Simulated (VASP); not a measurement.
# Na4YNbSi3O12 (R3c) in VASP: electric field gradients with r2SCAN

Aim: the electric field gradients of Na4YNbSi3O12 with r2SCAN.

Program: VASP 6.6.1. These are calculated values, not measurements. Logs are shortened: lines on timing, memory, paths and dates and some standing lists are left out, and cuts for length are marked.

**1. The cell of the first run**

It takes space group R3c (No. 161, trigonal). The conventional cell has a = 9.385 Å, b = 9.385 Å, c = 22.817 Å, α = 90.00°, β = 90.00°, γ = 120.00°. Within 3.9 Å of Na (site symmetry 1) lie 10 O at 2.39 to 3.54 Å and 5 Si at 3.14 to 3.89 Å and 1 Y at 3.26 Å and 2 Na at 3.43 to 3.64 Å and 1 Nb at 3.43 Å. Na (site symmetry 3) has 6 O at 2.60 to 2.64 Å and 1 Y at 3.36 Å and 3 Na at 3.43 Å and 1 Nb at 3.47 Å within 3.5 Å. Within 2.8 Å of Y (site symmetry 3) lie 6 O at 2.15 to 2.27 Å. Nb (site symmetry 3) has 6 O at 1.99 to 2.11 Å within 2.6 Å. Si (site symmetry 1) has 4 O at 1.60 to 1.72 Å within 2.1 Å. O (site symmetry 1) has 1 Si at 1.60 Å and 1 Y at 2.15 Å within 2.2 Å. O (site symmetry 1) has 1 Si at 1.72 Å and 1 Nb at 1.99 Å within 2.3 Å. O (site symmetry 1) has 1 Si at 1.62 Å and 1 Y at 2.27 Å and 1 Na at 2.39 Å within 2.4 Å.

**2. Electric field gradients, r2SCAN**

Input file POSCAR:

```
Na4YNbSi3O12
1.0
    4.6927460176      2.7093581765      7.6055749467
   -4.6927460176      2.7093581765      7.6055749467
    0.0000000000     -5.4187163530      7.6055749467
Na Y Nb Si O
8 2 2 6 24
Direct
    0.8871952000      0.6222204700      0.2350650200
    0.6222204700      0.2350650200      0.8871952000
    0.2350650200      0.8871952000      0.6222204700
    0.3871952000      0.7350650200      0.1222204700
    0.7350650200      0.1222204700      0.3871952000
    0.1222204700      0.3871952000      0.7350650200
    0.4960014300      0.4960014300      0.4960014300
    0.9960014300      0.9960014300      0.9960014300
    0.3486435200      0.3486435200      0.3486435200
    0.8486435200      0.8486435200      0.8486435200
    0.6482610800      0.6482610800      0.6482610800
    0.1482610800      0.1482610800      0.1482610800
    0.5453914000      0.9491779500      0.2583102900
    0.9491779500      0.2583102900      0.5453914000
    0.2583102900      0.5453914000      0.9491779500
    0.0453914000      0.7583102900      0.4491779500
    0.7583102900      0.4491779500      0.0453914000
    0.4491779500      0.0453914000      0.7583102900
    0.5282967800      0.1150046200      0.2834244600
    0.1150046200      0.2834244600      0.5282967800
    0.2834244600      0.5282967800      0.1150046200
    0.0282967800      0.7834244600      0.6150046200
    0.7834244600      0.6150046200      0.0282967800
    0.6150046200      0.0282967800      0.7834244600
    0.5006698000      0.8581534900      0.7241262100
    0.8581534900      0.7241262100      0.5006698000
    0.7241262100      0.5006698000      0.8581534900
    0.0006698000      0.2241262100      0.3581534900
    0.2241262100      0.3581534900      0.0006698000
    0.3581534900      0.0006698000      0.2241262100
    0.4126690900      0.2249447900      0.5982869100
    0.2249447900      0.5982869100      0.4126690900
    0.5982869100      0.4126690900      0.2249447900
    0.9126690900      0.0982869100      0.7249447900
    0.0982869100      0.7249447900      0.9126690900
    0.7249447900      0.9126690900      0.0982869100
    0.5501545800      0.7741864700      0.4398164200
    0.7741864700      0.4398164200      0.5501545800
    0.4398164200      0.5501545800      0.7741864700
    0.0501545800      0.9398164200      0.2741864700
    0.9398164200      0.2741864700      0.0501545800
    0.2741864700      0.0501545800      0.9398164200
```

Input file INCAR.step1:

```
SYSTEM = Na4YNbSi3O12
PREC = Accurate ; ENCUT = 520
ISMEAR = -1 ; SIGMA = 0.02
LREAL = Auto ; LASPH = .TRUE.
NELM = 80 ; NBANDS = 163
GGA = PE ; ALGO = Normal
EDIFF = 1E-4 ; LWAVE = .TRUE.
LCHARG = .FALSE. ; LUSENCCL = .FALSE.
```

Input file INCAR.step2:

```
SYSTEM = Na4YNbSi3O12
PREC = Accurate ; ENCUT = 520
EDIFF = 1E-8 ; ISMEAR = -1
SIGMA = 0.02 ; LREAL = Auto
LASPH = .TRUE. ; NELM = 80
ALGO = Normal ; ISIF = 2
LWAVE = .FALSE. ; LCHARG = .FALSE.
METAGGA = R2SCAN ; LMIXTAU = .TRUE.
LEFG = .TRUE. ; NBANDS = 163
ISTART = 1 ; LUSENCCL = .FALSE.
```

Input file KPOINTS:

```
regular mesh
0
G
  3 3 3
  0 0 0
```

Potentials or basis: VASP PAW PBE potentials, release 64 (Na_pv, Y_sv, Nb_sv, Si, O).

Launch:

```console
> cat potpaw_PBE.64/Na_pv/POTCAR potpaw_PBE.64/Y_sv/POTCAR potpaw_PBE.64/Nb_sv/POTCAR potpaw_PBE.64/Si/POTCAR potpaw_PBE.64/O/POTCAR > POTCAR
> cp INCAR.step1 INCAR
> mpirun -np 1 vasp_std > vasp.out
> cp INCAR.step2 INCAR
> mpirun -np 1 vasp_std > vasp.out
```

OUTCAR:

```text
SYSTEM = Na4YNbSi3O12
   PREC = Accurate
   ENCUT = 520
   EDIFF = 1E-8
   ISMEAR = -1
   LREAL = Auto
   LASPH = .TRUE.
   NELM = 80
   ISIF = 2
   METAGGA = R2SCAN
   ISTART = 1

 ion  position               nearest neighbor table
   1  0.887  0.622  0.235-  10 3.26
   2  0.622  0.235  0.887-  10 3.26
   3  0.235  0.887  0.622-  10 3.26
   4  0.387  0.735  0.122-   9 3.26
   5  0.735  0.122  0.387-   9 3.26
   6  0.122  0.387  0.735-   9 3.26
   7  0.496  0.496  0.496-   9 3.36
   8  0.996  0.996  0.996-  10 3.36
   9  0.349  0.349  0.349-  19 2.15  21 2.15  20 2.15  32 2.27  31 2.27  33 2.27   5 3.26   4 3.26
                             6 3.26   7 3.36  13 3.58  14 3.58  15 3.58  16 3.71  18 3.71  17 3.71
  10  0.849  0.849  0.849-  24 2.15  22 2.15  23 2.15  35 2.27  36 2.27  34 2.27   2 3.26   3 3.26
                             1 3.26   8 3.36  18 3.58  17 3.58  16 3.58  15 3.71  13 3.71  14 3.71
  11  0.648  0.648  0.648-  25 1.99  27 1.99  26 1.99  38 2.11  37 2.11  39 2.11
  12  0.148  0.148  0.148-  30 1.99  28 1.99  29 1.99  41 2.11  42 2.11  40 2.11
  13  0.545  0.949  0.258-  19 1.60  36 1.62  37 1.68  30 1.72   9 3.58  10 3.71
  14  0.949  0.258  0.545-  20 1.60  34 1.62  38 1.68  28 1.72   9 3.58  10 3.71
  15  0.258  0.545  0.949-  21 1.60  35 1.62  39 1.68  29 1.72   9 3.58  10 3.71
  16  0.045  0.758  0.449-  22 1.60  32 1.62  40 1.68  26 1.72  10 3.58   9 3.71
  17  0.758  0.449  0.045-  23 1.60  33 1.62  41 1.68  27 1.72  10 3.58   9 3.71
  18  0.449  0.045  0.758-  24 1.60  31 1.62  42 1.68  25 1.72  10 3.58   9 3.71
  19  0.528  0.115  0.283-  13 1.60   9 2.15
  20  0.115  0.283  0.528-  14 1.60   9 2.15
  21  0.283  0.528  0.115-  15 1.60   9 2.15
  22  0.028  0.783  0.615-  16 1.60  10 2.15
  23  0.783  0.615  0.028-  17 1.60  10 2.15
  24  0.615  0.028  0.783-  18 1.60  10 2.15
[... 16 lines left out ...]
  41  0.940  0.274  0.050-  17 1.68  12 2.11
  42  0.274  0.050  0.940-  18 1.68  12 2.11

  LATTYP: Found a trigonal (rhomboedric) cell.
 ALAT       =     9.3384825954
 COS(alpha) =     0.4949533812

  Lattice vectors:

 A1 = (   4.6927460176,   2.7093581765,   7.6055749467)
 A2 = (  -4.6927460176,   2.7093581765,   7.6055749467)
 A3 = (   0.0000000000,  -5.4187163530,   7.6055749467)

[... 1148 lines left out ...]
    148       7.6312      0.00000
 [bands above 148 left out]

------------------------ aborting loop because EDIFF is reached ----------------------------------------

  FORCE on cell =-STRESS in cart. coord.  units (eV):
  Direction    XX          YY          ZZ          XY          YZ          ZX
  --------------------------------------------------------------------------------------
  -------------------------------------------------------------------------------------
  Total      -22.1673910    -22.1673910    -21.6848212     -0.0000000      0.0000000     -0.0000000
  in kB      -61.2136663    -61.2136663    -59.8810842     -0.0000000      0.0000000     -0.0000000
  external PRESSURE =     -60.7694723 kB  Pullay stress =       0.0000000 kB

 VOLUME and BASIS-vectors are now :
 -----------------------------------------------------------------------------
  energy-cutoff  :      520.00
  volume of cell :      580.20
      direct lattice vectors                 reciprocal lattice vectors
     4.692746018  2.709358176  7.605574947     0.106547424  0.061515184  0.043827500
    -4.692746018  2.709358176  7.605574947    -0.106547424  0.061515184  0.043827500
     0.000000000 -5.418716353  7.605574947     0.000000000 -0.123030368  0.043827500

 POSITION                                       TOTAL-FORCE (eV/Angst)
 -----------------------------------------------------------------------------------
      1.24346      2.81580     13.26778         0.015243      0.014633     -0.170948
      1.81682     -2.48477     13.26778         0.005051     -0.020517     -0.170948
     -3.06028     -0.33103     13.26778        -0.020293      0.005884     -0.170948
     -1.63246      2.37833      9.46499         0.020293      0.005884     -0.170948
      2.87592      0.22459      9.46499        -0.005051     -0.020517     -0.170948
     -1.24346     -2.60292      9.46499        -0.015243      0.014633     -0.170948
[... 34 lines left out ...]
      3.12363      3.01740      9.61464         0.001294     -0.028568      0.296729
      1.05132     -4.21384      9.61464        -0.025388      0.013163      0.296729
 -----------------------------------------------------------------------------------
    total drift:                                0.000000      0.000001     -0.022092

  FREE ENERGIE OF THE ION-ELECTRON SYSTEM (eV)
  ---------------------------------------------------
  free  energy   TOTEN  =      -433.5087537719 eV

  energy  without entropy=     -433.5087537719  energy(sigma->0) =     -433.50875377

 Electric field gradients (V/A^2)
---------------------------------------------------------------------
 ion       V_xx      V_yy      V_zz      V_xy      V_xz      V_yz
---------------------------------------------------------------------
   1      -0.019    -5.721     5.740     5.039    -1.447     3.511
   2      -8.659     2.920     5.740    -0.051     3.764    -0.502
   3       0.069    -5.808     5.740    -4.988    -2.317    -3.009
   4       0.069    -5.808     5.740     4.988     2.317    -3.009
   5      -8.659     2.920     5.740     0.051    -3.764    -0.502
   6      -0.019    -5.721     5.740    -5.039     1.447     3.511
[... 34 lines left out ...]
  41      50.345   -30.575   -19.770    -4.506    28.594    -4.606
  42      -6.443    26.213   -19.770    37.293   -18.285   -22.460
---------------------------------------------------------------------

 Electric field gradients after diagonalization (V/A^2)
 (convention: |V_zz| > |V_xx| > |V_yy|)
----------------------------------------------------------------------
 ion       V_xx      V_yy      V_zz     asymmetry (V_yy - V_xx)/ V_zz
----------------------------------------------------------------------
   1       6.730     2.854    -9.584       0.404
   2       6.730     2.854    -9.584       0.404
   3       6.730     2.854    -9.584       0.404
   4       6.730     2.854    -9.584       0.404
   5       6.730     2.854    -9.584       0.404
   6       6.730     2.854    -9.584       0.404
[... 34 lines left out ...]
  41     -33.312   -27.582    60.894       0.094
  42     -33.312   -27.582    60.894       0.094
----------------------------------------------------------------------

           NMR quadrupolar parameters

 Cq : quadrupolar parameter    Cq=e*Q*V_zz/h
 eta: asymmetry parameters     (V_yy - V_xx)/ V_zz
 Q  : nuclear electric quadrupole moment in mb (millibarn)
----------------------------------------------------------------------
 ion       Cq(MHz)       eta       Q (mb)
----------------------------------------------------------------------
   1      -0.023       0.404       1.000
   2      -0.023       0.404       1.000
   3      -0.023       0.404       1.000
   4      -0.023       0.404       1.000
   5      -0.023       0.404       1.000
   6      -0.023       0.404       1.000
[... 34 lines left out ...]
  41       0.147       0.094       1.000
  42       0.147       0.094       1.000
----------------------------------------------------------------------
```

OSZICAR.step1:

```text
N       E                     dE             d eps       ncg     rms          rms(c)
DAV:   1     0.333678750853E+04    0.33368E+04   -0.13328E+05  1956   0.179E+03
DAV:   2     0.261533161290E+03   -0.30753E+04   -0.29183E+04  2124   0.529E+02
DAV:   3    -0.317877025185E+03   -0.57941E+03   -0.56442E+03  2404   0.229E+02
DAV:   4    -0.359509130897E+03   -0.41632E+02   -0.41320E+02  2776   0.671E+01
DAV:   5    -0.362124283345E+03   -0.26152E+01   -0.26109E+01  3656   0.146E+01    0.717E+01
DAV:   6    -0.303352664297E+03    0.58772E+02   -0.24665E+02  2792   0.534E+01    0.551E+01
DAV:   7    -0.305234013366E+03   -0.18813E+01   -0.35862E+01  2856   0.170E+01    0.355E+01
DAV:   8    -0.305140591150E+03    0.93422E-01   -0.55539E+00  3000   0.704E+00    0.540E+00
DAV:   9    -0.304903395858E+03    0.23720E+00   -0.10482E+00  2680   0.390E+00    0.118E+00
DAV:  10    -0.304924225077E+03   -0.20829E-01   -0.34890E-01  2736   0.168E+00    0.846E-01
DAV:  11    -0.304922941358E+03    0.12837E-02   -0.28910E-02  2936   0.631E-01    0.526E-01
DAV:  12    -0.304928197276E+03   -0.52559E-02   -0.31369E-02  2352   0.547E-01    0.289E-01
DAV:  13    -0.304927182167E+03    0.10151E-02   -0.48698E-03  2648   0.299E-01    0.122E-01
DAV:  14    -0.304927356898E+03   -0.17473E-03   -0.30094E-03  2472   0.166E-01    0.665E-02
DAV:  15    -0.304927414680E+03   -0.57782E-04   -0.38082E-04  1944   0.643E-02
   1 F= -.30492741E+03 E0= -.30492741E+03  d E =-.122403E-12
```

Wall time 7.6 min (1 × NVIDIA H100 80GB with 1 thread of AMD EPYC 7R13 (Zen 3), shared host); peak memory 2 GiB.

What came out:

```yaml
Free_energy: -433.5088 eV
Pressure: -6.1 GPa
Largest_force: 0.424 eV/Å
Band_gap_on_the_k_mesh: 2.87 eV
Largest_electric_field_gradient_by_atom: Na -9.6, -10.1 (each value once); Y +80.7; Nb -3.4; Si +35.0; O +35.5, +59.4, +52.1, +60.9 (each value once) V/Å²
```

Forces on the atoms (eV/Å):
```
Na   0.015  0.015 -0.171
Na   0.005 -0.021 -0.171
Na  -0.020  0.006 -0.171
Na   0.020  0.006 -0.171
Na  -0.005 -0.021 -0.171
Na  -0.015  0.015 -0.171
Na   0.000  0.000  0.036
Na   0.000  0.000  0.036
Y    0.000  0.000  0.199
Y    0.000  0.000  0.199
Nb   0.000  0.000  0.023
Nb   0.000  0.000  0.023
Si  -0.012  0.028  0.163
Si   0.030 -0.003  0.163
Si  -0.018 -0.024  0.163
Si   0.018 -0.024  0.163
Si  -0.030 -0.003  0.163
Si   0.012  0.028  0.163
O    0.215 -0.238 -0.151
O   -0.313 -0.067 -0.151
O    0.099  0.305 -0.151
O   -0.099  0.305 -0.151
O    0.313 -0.067 -0.151
O   -0.215 -0.238 -0.151
O    0.193  0.161 -0.171
O    0.043 -0.248 -0.171
O   -0.236  0.087 -0.171
O    0.236  0.087 -0.171
O   -0.043 -0.248 -0.171
O   -0.193  0.161 -0.171
O    0.194 -0.374 -0.053
O   -0.421  0.019 -0.053
O    0.226  0.355 -0.053
O   -0.226  0.355 -0.053
O    0.421  0.019 -0.053
O   -0.194 -0.374 -0.053
O    0.025  0.013  0.297
O   -0.001 -0.029  0.297
O   -0.024  0.015  0.297
O    0.024  0.015  0.297
O    0.001 -0.029  0.297
O   -0.025  0.013  0.297
```

Stress tensor (GPa, compression positive):
```
-6.12  0.00  0.00
 0.00 -6.12  0.00
 0.00  0.00 -5.99
```

Electric field gradients, principal values (V/Å²):
| atom | least | middle | greatest (by size) |
| --- | --- | --- | --- |
| 1 Na | 2.854 | 6.730 | -9.584 |
| 2 Na | 2.854 | 6.730 | -9.584 |
| 3 Na | 2.854 | 6.730 | -9.584 |
| 4 Na | 2.854 | 6.730 | -9.584 |
| 5 Na | 2.854 | 6.730 | -9.584 |
| 6 Na | 2.854 | 6.730 | -9.584 |
| 7 Na | 5.067 | 5.067 | -10.135 |
| 8 Na | 5.067 | 5.067 | -10.135 |
| 9 Y | -40.365 | -40.365 | 80.730 |
| 10 Y | -40.365 | -40.365 | 80.730 |
| 11 Nb | 1.687 | 1.687 | -3.374 |
| 12 Nb | 1.687 | 1.687 | -3.374 |
| 13 Si | -5.427 | -29.562 | 34.989 |
| 14 Si | -5.427 | -29.562 | 34.989 |
| 15 Si | -5.427 | -29.562 | 34.989 |
| 16 Si | -5.427 | -29.562 | 34.989 |
| 17 Si | -5.427 | -29.562 | 34.989 |
| 18 Si | -5.427 | -29.562 | 34.989 |
| 19 O | -6.687 | -28.768 | 35.455 |
| 20 O | -6.687 | -28.768 | 35.455 |
| 21 O | -6.687 | -28.768 | 35.455 |
| 22 O | -6.687 | -28.768 | 35.455 |
| 23 O | -6.687 | -28.768 | 35.455 |
| 24 O | -6.687 | -28.768 | 35.455 |
| 25 O | -28.334 | -31.111 | 59.446 |
| 26 O | -28.334 | -31.111 | 59.446 |
| 27 O | -28.334 | -31.111 | 59.446 |
| 28 O | -28.334 | -31.111 | 59.446 |
| 29 O | -28.334 | -31.111 | 59.446 |
| 30 O | -28.334 | -31.111 | 59.446 |
| 31 O | -12.506 | -39.550 | 52.055 |
| 32 O | -12.506 | -39.550 | 52.055 |
| 33 O | -12.506 | -39.550 | 52.055 |
| 34 O | -12.506 | -39.550 | 52.055 |
| 35 O | -12.506 | -39.550 | 52.055 |
| 36 O | -12.506 | -39.550 | 52.055 |
| 37 O | -27.582 | -33.312 | 60.894 |
| 38 O | -27.582 | -33.312 | 60.894 |
| 39 O | -27.582 | -33.312 | 60.894 |
| 40 O | -27.582 | -33.312 | 60.894 |
| 41 O | -27.582 | -33.312 | 60.894 |
| 42 O | -27.582 | -33.312 | 60.894 |

Caveat: the cell stands under tension; without QUAD_EFG the Cq values of the log hold for a quadrupole moment of 1 mb, not for the nuclei; the PAW data sets were made with another functional, which shifts forces and pressure a little. A k mesh can miss the band edges.
